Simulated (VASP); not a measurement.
**SrB17N18 (a cell with a defect): single point with PBE**

SrB17N18 (a cell with a defect):

```
Sr B N
1.0
     7.49472    0.00000    0.00000
    -3.74736    6.49062    0.00000
     0.00000    0.00000    6.63570
Sr B N
1 17 18
Cartesian
  0.0000 1.4424 1.6589
  -1.2929 3.6795 1.6589
  -2.4564 5.6948 1.6589
  2.5838 1.4435 1.6589
  1.2929 3.6795 1.6589
  0.0000 5.7694 1.6589
  4.9109 1.4435 1.6589
  3.7474 3.6059 1.6589
  2.4564 5.6948 1.6589
  1.2583 0.7159 4.9768
  0.0000 2.8953 4.9768
  -1.2474 5.0493 4.9768
  3.7474 0.7192 4.9768
  2.4995 2.8855 4.9768
  1.2474 5.0493 4.9768
  6.2365 0.7159 4.9768
  4.9952 2.8855 4.9768
  3.7474 5.0468 4.9768
  0.0000 1.4424 4.9768
  -1.2500 3.6062 4.9768
  -2.4984 5.7685 4.9768
  2.4990 1.4430 4.9768
  1.2500 3.6062 4.9768
  0.0000 5.7694 4.9768
  4.9957 1.4430 4.9768
  3.7474 3.6059 4.9768
  2.4984 5.7685 4.9768
  1.6524 0.4884 1.6589
  0.0000 3.3504 1.6589
  -1.2449 5.0507 1.6589
  3.7474 0.7163 1.6589
  2.5013 2.8865 1.6589
  1.2449 5.0507 1.6589
  5.8423 0.4884 1.6589
  4.9934 2.8865 1.6589
  3.7474 5.0447 1.6589
```

```
Program             : VASP 6.6.1
Task                : single point
Functional          : PBE
Potentials or basis : VASP PAW PBE potentials, release 64 (Sr_sv, B, N)
Cutoff              : 520 eV
k mesh              : 3 × 3 × 3
Occupations         : fermi-dirac, width 0.01 eV
Spin                : collinear spin
```

```
Pressure                                              : 29.3 GPa
Largest force                                         : 0.481 eV/Å
Net moment                                            : 0.78 μB per cell
Site moments                                          : Sr +0.15; B +0.00, -0.00 (each value once); N -0.00, +0.14, +0.04, +0.01 (each value once) μB
Valence electrons inside the program's atomic spheres : Sr 9.12; B 2.42, 2.21, 2.20, 2.19, 2.18 (each value once); N 4.01, 4.03, 4.18, 4.13 (each value once)
```

Forces on the atoms (eV/Å):
```
Sr   0.000  0.000  0.000
B   -0.015 -0.019  0.000
B   -0.023 -0.003  0.000
B   -0.009  0.022  0.000
B    0.015 -0.019  0.000
B    0.000  0.000  0.000
B    0.009  0.022  0.000
B    0.000  0.000  0.000
B    0.023 -0.003  0.000
B    0.001 -0.001  0.000
B    0.000  0.001  0.000
B    0.000  0.000  0.000
B    0.000  0.000  0.000
B    0.000  0.000  0.000
B    0.000  0.000  0.000
B   -0.001 -0.001  0.000
B    0.000  0.000  0.000
B    0.000  0.000  0.000
N    0.000  0.000  0.000
N    0.001 -0.001  0.000
N    0.000  0.001  0.000
N   -0.001  0.000  0.000
N   -0.001 -0.001  0.000
N    0.000  0.000  0.000
N    0.001  0.000  0.000
N    0.000  0.000  0.000
N    0.000  0.001  0.000
N    0.416 -0.240  0.000
N    0.000  0.481  0.000
N    0.013  0.007  0.000
N    0.000 -0.014  0.000
N    0.007  0.004  0.000
N   -0.013  0.007  0.000
N   -0.416 -0.240  0.000
N   -0.007  0.004  0.000
N    0.000 -0.008  0.000
```

Stress tensor (GPa, compression positive):
```
42.60  0.00  0.00
 0.00 42.60  0.00
 0.00  0.00  2.60
```

Levels at points of the mesh, in eV from the Fermi level:
Spin up:
| k point | band 74 | band 75 | band 76 | band 77 | band 78 | band 79 |
| --- | --- | --- | --- | --- | --- | --- |
| (0.00, 0.00, 0.00) | -2.61 | -0.65 | -0.65 | 1.67 | 1.69 | 1.69 |
Spin down:
```csv
k point,band 73,band 74,band 75,band 76,band 77,band 78
"(0.00, 0.00, 0.00)",-2.57,-2.55,-0.24,-0.24,1.69,1.69
```

It took 11 min on 1 thread of Intel(R) Xeon(R) Platinum 8488C (Sapphire Rapids), with other jobs on the host, peak memory 0.67 GiB.
